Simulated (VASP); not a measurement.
# BP (F-43m) in VASP: further runs

Runs on BP. Level: PBEsol. Tasks: elastic constants.

Everything below comes from runs of VASP 6.6.1. Logs are shortened: lines on timing, memory, paths and dates and some standing lists are left out, and cuts for length are marked.

## Step 1: The cell of the first run

The structure is cubic, space group F-43m (No. 216). The conventional cell has a = 4.318 Å, b = 4.318 Å, c = 4.318 Å, α = 90.00°, β = 90.00°, γ = 90.00°. Within 2.5 Å of B (site symmetry -43m) lie 4 P at 1.87 Å. P (site symmetry -43m) has 4 B at 1.87 Å within 2.5 Å.

## Step 2: Elastic constants, PBEsol

Contents of INCAR:

```
SYSTEM = BP
PREC     = Accurate       ! precision mode
ENCUT    = 600            ! plane-wave cutoff, eV
EDIFF    = 1E-8           ! SCF threshold, eV
ISMEAR   = 0              ! smearing method
SIGMA    = 0.01           ! smearing width, eV
LREAL    = .FALSE.        ! projectors in reciprocal space
LASPH    = .TRUE.         ! aspherical terms in the spheres
NELM     = 80             ! most SCF steps
ALGO     = Normal         ! electronic algorithm
ISIF     = 3              ! what is computed and relaxed
LWAVE    = .FALSE.        ! write WAVECAR
LCHARG   = .FALSE.        ! write CHGCAR
GGA      = PS             ! functional
NBANDS   = 11             ! bands
IBRION   = 6              ! ionic algorithm
NFREE    = 2            
POTIM    = 0.015          ! step
NSW      = 1              ! ionic steps
```

Contents of KPOINTS:

```
Automatic mesh
0
G
  10 10 10
  0 0 0
```

Contents of POSCAR:

```
BP
1.0
    0.0000000000      2.1591397887      2.1591397887
    2.1591397887      0.0000000000      2.1591397887
    2.1591397887      2.1591397887      0.0000000000
B P
1 1
Direct
    0.0000000000      0.0000000000      0.0000000000
    0.7500000000      0.7500000000      0.7500000000
```

Potentials or basis: VASP PAW PBE potentials, release 64 (B, P).

Launch:

```console
$ cat potpaw_PBE.64/B/POTCAR potpaw_PBE.64/P/POTCAR > POTCAR
$ mpirun -np 1 vasp_std > vasp.out
```

OUTCAR:

```text
SYSTEM = BP
   PREC = Accurate
   ENCUT = 600
   EDIFF = 1E-8
   ISMEAR = 0
   LREAL = .FALSE.
   LASPH = .TRUE.
   NELM = 80
   ISIF = 3
   GGA = PS
   IBRION = 6
   NFREE = 2
   POTIM = 0.015
   NSW = 1

 ion  position               nearest neighbor table
   1  0.000  0.000  0.000-   2 1.87   2 1.87   2 1.87   2 1.87
   2  0.750  0.750  0.750-   1 1.87   1 1.87   1 1.87   1 1.87

  LATTYP: Found a face centered cubic cell.
 ALAT       =     4.3182795774

  Lattice vectors:

 A1 = (   0.0000000000,   2.1591397887,   2.1591397887)
 A2 = (   2.1591397887,   0.0000000000,   2.1591397887)
 A3 = (   2.1591397887,   2.1591397887,   0.0000000000)

Analysis of symmetry for initial positions (statically):
=====================================================================
 Subroutine PRICEL returns:
 Original cell was already a primitive cell.

 Routine SETGRP: Setting up the symmetry group for a
 face centered cubic supercell.

 Subroutine GETGRP returns: Found 24 space group operations
 (whereof 24 operations were pure point group operations)
 out of a pool of 48 trial point group operations.

The static configuration has the point symmetry T_d .

Analysis of symmetry for dynamics (positions and initial velocities):
=====================================================================
 Subroutine PRICEL returns:
 Original cell was already a primitive cell.

 Routine SETGRP: Setting up the symmetry group for a
 face centered cubic supercell.

 Subroutine GETGRP returns: Found 24 space group operations
 (whereof 24 operations were pure point group operations)
 out of a pool of 48 trial point group operations.

The dynamic configuration has the point symmetry T_d .

[... 668 lines left out ...]
 k-point    24 :       0.4000    0.3000    0.0000
  band No.  band energies     occupation
      1      -4.2814      2.00000
      2       2.7952      2.00000
      3       4.5652      2.00000
      4       5.2428      2.00000
      5      10.8570      0.00000
      6      12.6937      0.00000
      7      19.6571      0.00000
      8      19.8672      0.00000
      9      25.0167      0.00000
     10      25.4718      0.00000
     11      28.5103      0.00000

 [... further k-points ...]

------------------------ aborting loop because EDIFF is reached ----------------------------------------

  FORCE on cell =-STRESS in cart. coord.  units (eV):
  Direction    XX          YY          ZZ          XY          YZ          ZX
  --------------------------------------------------------------------------------------
  -------------------------------------------------------------------------------------
  Total        3.7815029      3.7884059      3.7884059      0.0000000     -0.2246492      0.0000000
  in kB      300.9558145    301.5051989    301.5051989      0.0000000    -17.8789979      0.0000000
  external PRESSURE =     301.3220708 kB  Pullay stress =       0.0000000 kB
[... 17 lines left out ...]
  FREE ENERGIE OF THE ION-ELECTRON SYSTEM (eV)
  ---------------------------------------------------
  free  energy   TOTEN  =       -13.4205098302 eV

  energy  without entropy=      -13.4205098302  energy(sigma->0) =      -13.42050983

 INTERNAL STRAIN TENSORS FROM STRAINED CELLS
 ============================================

 INTERNAL STRAIN TENSOR FOR ION    1 for displacements in x,y,z  (eV/Angst):
          X           Y           Z          XY          YZ          ZX
  --------------------------------------------------------------------------------
  x    -0.00000    -0.00000    -0.00000    -0.00000   -14.97617     0.00000
  y     0.00000     0.00000    -0.00000    -0.00000     0.00000   -14.97621
  z     0.00000    -0.00000    -0.00000   -14.97544     0.00000     0.00000

 INTERNAL STRAIN TENSORS FROM DISPLACED ATOMS
 ============================================

 INTERNAL STRAIN TENSOR FOR ION    1 for displacements in x,y,z  (eV/Angst):
          X           Y           Z          XY          YZ          ZX
  --------------------------------------------------------------------------------
  x     0.00000     0.00000     0.00000     0.00000   -14.97764     0.00000
  y     0.00000     0.00000     0.00000     0.00000     0.00000   -14.97764
  z     0.00000     0.00000     0.00000   -14.97764     0.00000     0.00000

 INTERNAL STRAIN TENSOR FOR ION    2 for displacements in x,y,z  (eV/Angst):
          X           Y           Z          XY          YZ          ZX
  --------------------------------------------------------------------------------
  x     0.00000     0.00000     0.00000     0.00000    14.97126     0.00000
  y     0.00000     0.00000     0.00000     0.00000     0.00000    14.97126
  z     0.00000     0.00000     0.00000    14.97126     0.00000     0.00000

 Eigenvectors and eigenvalues of the dynamical matrix
 ----------------------------------------------------

   1 f  =   27.817910 THz   174.785083 2PiTHz  927.905594 cm-1   115.045579 meV
             X         Y         Z           dx          dy          dz
      0.000000  0.000000  0.000000     0.860982    0.000000    0.000000
      3.238710  3.238710  3.238710    -0.508635    0.000000    0.000000
[... 21 lines left out ...]
   6 f/i=    0.000612 THz     0.003845 2PiTHz    0.020412 cm-1     0.002531 meV
             X         Y         Z           dx          dy          dz
      0.000000  0.000000  0.000000    -0.107894    0.485209    0.107894
      3.238710  3.238710  3.238710    -0.182635    0.821328    0.182635

--------------------------------------------------------------------------------------------------------

 ELASTIC MODULI CONTR FROM IONIC RELAXATION (kBar)
 Direction    XX          YY          ZZ          XY          YZ          ZX
 --------------------------------------------------------------------------------
 XX           0.0000      0.0000      0.0000      0.0000      0.0000      0.0000
 YY           0.0000      0.0000      0.0000      0.0000      0.0000      0.0000
 ZZ           0.0000      0.0000      0.0000      0.0000      0.0000      0.0000
 XY           0.0000      0.0000      0.0000   -703.3320     -0.0000     -0.0000
 YZ           0.0000      0.0000      0.0000     -0.0000   -703.3320      0.0000
 ZX           0.0000      0.0000      0.0000     -0.0000      0.0000   -703.3320
 --------------------------------------------------------------------------------

 TOTAL ELASTIC MODULI (kBar)
 Direction    XX          YY          ZZ          XY          YZ          ZX
 --------------------------------------------------------------------------------
 XX        4375.3585   1471.4870   1471.4870      0.0000      0.0000      0.0000
 YY        1471.4870   4375.3585   1471.4870      0.0000      0.0000      0.0000
 ZZ        1471.4870   1471.4870   4375.3585      0.0000      0.0000      0.0000
 XY           0.0000      0.0000      0.0000   2321.8374     -0.0000     -0.0000
 YZ           0.0000      0.0000      0.0000     -0.0000   2321.8374      0.0000
 ZX           0.0000      0.0000      0.0000     -0.0000      0.0000   2321.8374
 --------------------------------------------------------------------------------
```

OSZICAR:

```text
N       E                     dE             d eps       ncg     rms          rms(c)
DAV:   1     0.126363349741E+02    0.12636E+02   -0.44964E+03  1034   0.750E+02
DAV:   2    -0.137424466980E+02   -0.26379E+02   -0.25161E+02  1384   0.126E+02
DAV:   3    -0.144846918833E+02   -0.74225E+00   -0.73983E+00  1324   0.176E+01
[... 179 lines left out ...]
DAV:   2    -0.134206089162E+02   -0.83471E-03   -0.10517E-02  4566   0.740E-01    0.130E-01
DAV:   3    -0.134205099270E+02    0.98989E-04   -0.21181E-04  4277   0.941E-02    0.210E-02
DAV:   4    -0.134205108829E+02   -0.95591E-06   -0.16380E-05  4680   0.303E-02    0.668E-03
DAV:   5    -0.134205098430E+02    0.10399E-05   -0.20264E-06  4352   0.811E-03    0.157E-03
DAV:   6    -0.134205098293E+02    0.13723E-07   -0.45013E-07  4568   0.406E-03    0.719E-04
DAV:   7    -0.134205098302E+02   -0.89653E-09   -0.29637E-08  4093   0.112E-03
  17 F= -.13420510E+02 E0= -.13420510E+02  d E =-.483186E-69
```

Run time: 2.7 min. Hardware: 1 thread of Intel Xeon 6975P-C (Granite Rapids), shared host; peak memory 0.25 GiB.

What came out:

```yaml
Elastic_constants_C11_C12_C44: 468, 177, 232 GPa
Voigt_bulk_modulus: 274 GPa
Highest_phonon_frequency_at_Γ_LO-TO_splitting_left_out: 928 cm⁻¹
```

Phonon frequencies in cm⁻¹ (negative: imaginary):
```tsv
q point	frequencies
(0.000, 0.000, 0.000)	0 0 0 928 928 928
```

Elastic tensor in Voigt notation (GPa, in the Cartesian axes of the cell as first typed):
```
468 177 177   0   0   0
177 468 177   0   0   0
177 177 468   0   0   0
  0   0   0 232   0   0
  0   0   0   0 232   0
  0   0   0   0   0 232
```

Clamped-ion elastic tensor (GPa):
```
468 177 177   0   0   0
177 468 177   0   0   0
177 177 468   0   0   0
  0   0   0 303   0   0
  0   0   0   0 303   0
  0   0   0   0   0 303
```

On the elastic constants: the cell is under a pressure of 30.1 GPa, the mean of the first three numbers on the first "in kB" line of OUTCAR. That line isn't among those quoted here. By the convention of its IBRION = 6 tables, VASP leaves the pressure out of the nine constants of the upper-left block (C11, C12, …, C33). The slopes of stress against strain, which give the moduli and decide stability, include it. So 30.1 GPa was added to those nine, and the others, such as C44, are unchanged. That makes C11 468 GPa in place of 438, and the Voigt bulk modulus 274 GPa in place of 244. The table in the OUTCAR excerpt is as VASP printed it.

Caveat: the cell is under stress, which shifts elastic constants; the PAW data sets were made with another functional, which shifts forces and pressure a little.

## Step 3: Elastic constants, PBEsol

This run uses another cell than the first one, of 11.54 Å³/atom.

Contents of INCAR:

```
SYSTEM = BP
PREC = Accurate
ENCUT = 600
EDIFF = 1E-8
ISMEAR = 0
SIGMA = 0.01
LREAL = .False.
LASPH = .True.
NELM = 100
ALGO = Normal
ISIF = 3
LWAVE = .False.
LCHARG = .True.
GGA = PS
IBRION = 6
NFREE = 2
POTIM = 0.015
NSW = 1
```

Contents of KPOINTS:

```
Automatic mesh
0
Gamma
  10 10 10
  0 0 0
```

Contents of POSCAR:

```
BP
1.0
    0.0000000000      2.2600700614      2.2600700614
    2.2600700614      0.0000000000      2.2600700614
    2.2600700614      2.2600700614      0.0000000000
B P
1 1
Direct
    0.0000000000      0.0000000000      0.0000000000
    0.7500000000      0.7500000000      0.7500000000
```

Potentials or basis: VASP PAW PBE potentials, release 64 (B, P).

Launch:

```console
$ cat potpaw_PBE.64/B/POTCAR potpaw_PBE.64/P/POTCAR > POTCAR
$ mpirun -np 1 vasp_std > vasp.out
```

Wall time 3.5 min (1 thread of Intel Xeon 6975P-C (Granite Rapids), shared host); peak memory 0.27 GiB.

Results (log left out):

| Item | Value |
| --- | --- |
| Elastic constants C11, C12, C44 | 347, 81, 189 GPa |
| Voigt bulk modulus | 170 GPa |
| Highest phonon frequency at Γ, LO-TO splitting left out | 811 cm⁻¹ |

Phonon frequencies in cm⁻¹ (negative: imaginary):
| q point | frequencies |
| --- | --- |
| (0.000, 0.000, 0.000) | 0 0 0 811 811 811 |

Elastic tensor in Voigt notation (GPa, in the Cartesian axes of the cell as first typed):
```
347  81  81   0   0   0
 81 347  81   0   0   0
 81  81 347   0   0   0
  0   0   0 189   0   0
  0   0   0   0 189   0
  0   0   0   0   0 189
```

Clamped-ion elastic tensor (GPa):
```
347  81  81   0   0   0
 81 347  81   0   0   0
 81  81 347   0   0   0
  0   0   0 212   0   0
  0   0   0   0 212   0
  0   0   0   0   0 212
```

Caveat: the PAW data sets were made with another functional, which shifts forces and pressure a little.

## Step 4: Elastic constants, PBEsol

This run uses another cell than the first one, of 11.54 Å³/atom.

Contents of INCAR:

```
PREC = Accurate
ENCUT = 600
EDIFF = 1E-8
ISMEAR = 0
SIGMA = 0.01
LREAL = False
LASPH = True
NELM = 80
ALGO = Normal
ISIF = 3
LWAVE = False
LCHARG = False
GGA = PS
NBANDS = 11
IBRION = 6
NFREE = 2
POTIM = 0.015
NSW = 1
```

Contents of KPOINTS:

```
regular mesh
0
Gamma
  10 10 10
```

POSCAR is that of step 3.

Launch:

```console
$ cat potpaw_PBE.64/B/POTCAR potpaw_PBE.64/P/POTCAR > POTCAR
$ mpirun -np 1 vasp_std > vasp.out
```

Wall time 4.8 min (1 thread of Intel Xeon 6975P-C (Granite Rapids), shared host); peak memory 0.27 GiB.

It converged, with:

```
Elastic constants C11, C12, C44                         : 347, 81, 189 GPa
Voigt bulk modulus                                      : 170 GPa
Highest phonon frequency at Γ, LO-TO splitting left out : 811 cm⁻¹
```

Phonon frequencies in cm⁻¹ (negative: imaginary):
| q point | frequencies |
| --- | --- |
| (0.000, 0.000, 0.000) | 0 0 0 811 811 811 |

Elastic tensor in Voigt notation (GPa, in the Cartesian axes of the cell as first typed):
```
347  81  81   0   0   0
 81 347  81   0   0   0
 81  81 347   0   0   0
  0   0   0 189   0   0
  0   0   0   0 189   0
  0   0   0   0   0 189
```

Clamped-ion elastic tensor (GPa):
```
347  81  81   0   0   0
 81 347  81   0   0   0
 81  81 347   0   0   0
  0   0   0 212   0   0
  0   0   0   0 212   0
  0   0   0   0   0 212
```

Caveat: the PAW data sets were made with another functional, which shifts forces and pressure a little.
